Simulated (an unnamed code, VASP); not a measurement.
## One calculation of Al5N, two programs

INCAR

```
SYSTEM = Al5N
  PREC = Accurate
  ENCUT = 600
  EDIFF = 1E-6
  ISMEAR = 0
  SIGMA = 0.1
  LREAL = .False.
  LASPH = .True.
  NELM = 100
  ALGO = Normal
  ISIF = 3
  LWAVE = .False.
  LCHARG = .False.
  GGA = PE
  IBRION = 2
  NSW = 90
  EDIFFG = -0.04
```

The input KPOINTS:

```
regular mesh
0
Gamma
  6 6 6
  0 0 0
```

File POSCAR:

```
Al5N
1.0
    3.0565053400      1.7646741800      2.6319211500
   -3.0565053400      1.7646741800      2.6319211500
    0.0000000000     -3.5293483600      2.6319211500
Al N
5 1
Direct
    0.1937716600      0.8653886400      0.1937716600
    0.1937716600      0.1937716600      0.8653886400
    0.8653886400      0.1937716600      0.1937716600
    0.9197550000      0.9197550000      0.9197550000
    0.3714479100      0.3714479100      0.3714479100
    0.6888417000      0.6888417000      0.6888417000
```

Input for the unnamed code:

```yaml
crystal:
  lattice:
    - [3.05650534, 1.76467418, 2.63192115]
    - [-3.05650534, 1.76467418, 2.63192115]
    - [0.0, -3.52934836, 2.63192115]
  atoms:
    - { symbol: Al, position: [0.19377166, 0.86538864, 0.19377166] }
    - { symbol: Al, position: [0.19377166, 0.19377166, 0.86538864] }
    - { symbol: Al, position: [0.86538864, 0.19377166, 0.19377166] }
    - { symbol: Al, position: [0.919755, 0.919755, 0.919755] }
    - { symbol: Al, position: [0.37144791, 0.37144791, 0.37144791] }
    - { symbol: "N", position: [0.6888417, 0.6888417, 0.6888417] }
basis:
  ecutwfc: 420
kpoints:
  mp_grid: { grid: [6, 6, 6] }
hamiltonian:
  xc: pbe
scf:
  occupations: { method: gaussian, width: 0.1 }
  lower_state_search: "off"
output:
  forces: true
  stress: true
  eigenvalues: true
relax:
  adjacent_minimum: "off"
  f_tol: 0.04
  max_steps: 70
  cell: { stress_tol: 0.4 }
```

Alike in both runs: task relaxation of cell and atoms; functional PBE; k mesh 6 × 6 × 6; occupations gaussian, width 0.1 eV; no spin polarisation.

|  | VASP | unnamed code |
| --- | --- | --- |
| version | VASP 6.6.1 | unnamed code |
| potentials or method | VASP PAW PBE potentials, release 64 (Al, N), cutoff 600 eV | scalar-relativistic, plane waves, PAW |
| valence electrons in the cell | 20 | 20 |

```csv
,VASP,unnamed code,unnamed code less VASP
"gap on the k mesh at the Fermi level, each at its own relaxed structure (eV)",none,none,-
relaxed volume (Å³/atom),17.94,18.23,+0.287
relaxed cell length with the largest relative difference (Å),5.213,5.294,+0.0811
```

A gap of «none» marks a metal or a gap that the smearing closes.

Noted on VASP's run: the volume moved by over 15 %.

Run times:

|  | unnamed code | VASP |
| --- | --- | --- |
| wall time | 154 s | not given |
| run on | 1 thread | 1 core |
| processor | Intel Xeon at 2.7 GHz | Intel Xeon Platinum 8175M (Skylake/Cascade Lake) |
| launch command | `dft run input.yaml --threads 1 --pin off --max-ram 2560MiB --backend cpu --events-out ev --progress --plain --runs-dir out` | `mpirun -np 1 vasp_std > vasp.out` |

Each run was timed once on a host shared with other jobs, which can slow it. The unnamed code's time covers its whole relaxation, of 29 steps. The unnamed code was a development build.
